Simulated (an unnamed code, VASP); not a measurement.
# One calculation of CaPbSe2, two programs

```xyz
16
Lattice="4.0944 0.0000 0.0000 0.0000 4.0944 0.0000 0.0000 0.0000 23.8125" Properties=species:S:1:pos:R:3 pbc="T T T"
Pb    0.0000    0.0000    0.0111
Pb    2.0472    2.0472    3.0295
Pb    0.0000    4.0944    6.0924
Pb    2.0472    2.0472    9.1108
Se    2.0472    2.0472   -0.0733
Se    0.0000    4.0944    3.0767
Se    2.0472    2.0472    6.0452
Se    0.0000    4.0944    9.1952
Se    2.0472    2.0472   12.1260
Se    0.0000    0.0000   15.0161
Se    2.0472    2.0472   17.9183
Se    0.0000    0.0000   20.8084
Ca    0.0000    4.0944   12.1135
Ca    2.0472    2.0472   15.0275
Ca    0.0000    0.0000   17.9069
Ca    2.0472    2.0472   20.8209
```

Alike in both runs: functional LDA; k mesh 6 × 6 × 1; occupations gaussian, width 0.03 eV; no spin polarisation.

The unnamed code relaxed the structure, and its values are those at the end. VASP's run is a single point on that final structure, the one shown.

|  | VASP | unnamed code |
| --- | --- | --- |
| version | VASP 6.6.1 | unnamed code |
| potentials or method | VASP PAW LDA potentials, release 64 (Pb_d, Se, Ca_sv) | scalar-relativistic, plane waves, PAW |
| plane-wave cutoff (eV) | 400 | 420 |
| valence electrons in the cell | 144 | 224 |

|  | VASP | unnamed code | unnamed code less VASP |
| --- | --- | --- | --- |
| gap on the k mesh at the Fermi level (eV) | 0.39 | 0.42 | +0.028 |
| least direct gap on the mesh (eV) | 0.39 | 0.42 | +0.028 |
| rms of the force components (eV/Å) | 0.005 | 0.004 | -0.0007 |

The unnamed code warns that its potentials were made for another functional, while VASP's fit it. LDA's correlation is that of Perdew and Zunger in VASP and of Perdew and Wang (1992) in the unnamed code. VASP's potentials hold 144 valence electrons a cell and the unnamed code's 224, so a difference there can come from the potentials and not from the codes.

Neither program's run includes spin-orbit coupling.

Time and hardware:

|  | unnamed code | VASP |
| --- | --- | --- |
| wall time | 32 s | not given |
| run on | 4 threads | 1 core |
| processor | Intel Xeon Platinum 8488C (Sapphire Rapids) | Intel Xeon Platinum 8375C (Ice Lake) |
| launch command | `dft run input.yaml --threads 4 --pin off --max-ram 10240MiB --backend cpu --events-out ev --progress --plain --runs-dir out` | `mpirun -np 1 vasp_std > vasp.out` |

Each run was timed once on a host shared with other jobs, which can slow it. The unnamed code's time covers its whole relaxation, of 4 steps. The unnamed code was a development build.
